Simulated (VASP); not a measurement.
**CaF: single point with PBE**

The system is CaF.

```
CELL_PARAMETERS angstrom
0.00000 2.65670 2.65670
2.65670 0.00000 2.65670
2.65670 2.65670 0.00000
ATOMIC_POSITIONS crystal
Ca 0.50000 0.50000 0.50000
F 0.00000 0.00000 0.00000
```

* Program: VASP 6.6.1
* Task: single point
* Functional: PBE
* Potentials or basis: VASP PAW PBE potentials, release 64 (Ca_sv, F)
* Cutoff: 520 eV
* k mesh: 18 × 18 × 18
* Occupations: gaussian, width 0.1 eV
* Spin: no spin polarisation

| Quantity | Value |
| --- | --- |
| Pressure | 0.0 GPa |
| Band gap on the k mesh | zero (an odd number of electrons rules out a gap without spin polarisation) |

Levels at points of the mesh, in eV from the Fermi level:
| k point | band 5 | band 6 | band 7 | band 8 | band 9 | band 10 | band 11 | band 12 | band 13 | band 14 |
| --- | --- | --- | --- | --- | --- | --- | --- | --- | --- | --- |
| (0.00, 0.00, 0.00) | -23.66 | -7.32 | -7.32 | -7.32 | -2.82 | 1.33 | 1.33 | 1.33 | 2.52 | 2.52 |
| (0.50, 0.00, 0.00) | -23.60 | -8.33 | -7.67 | -7.67 | 0.25 | 1.37 | 2.42 | 2.42 | 3.83 | 3.83 |
| (0.50, 0.50, 0.00) | -23.75 | -7.91 | -7.50 | -7.50 | -0.70 | 1.23 | 2.79 | 3.34 | 3.68 | 3.68 |

Run time: 71 s on 1 thread of Intel Xeon 8481C, on a shared host, peak memory 0.25 GiB.

Caveat: an odd number of electrons without spin polarisation forces a metal; a magnetic or distorted state may lie lower.
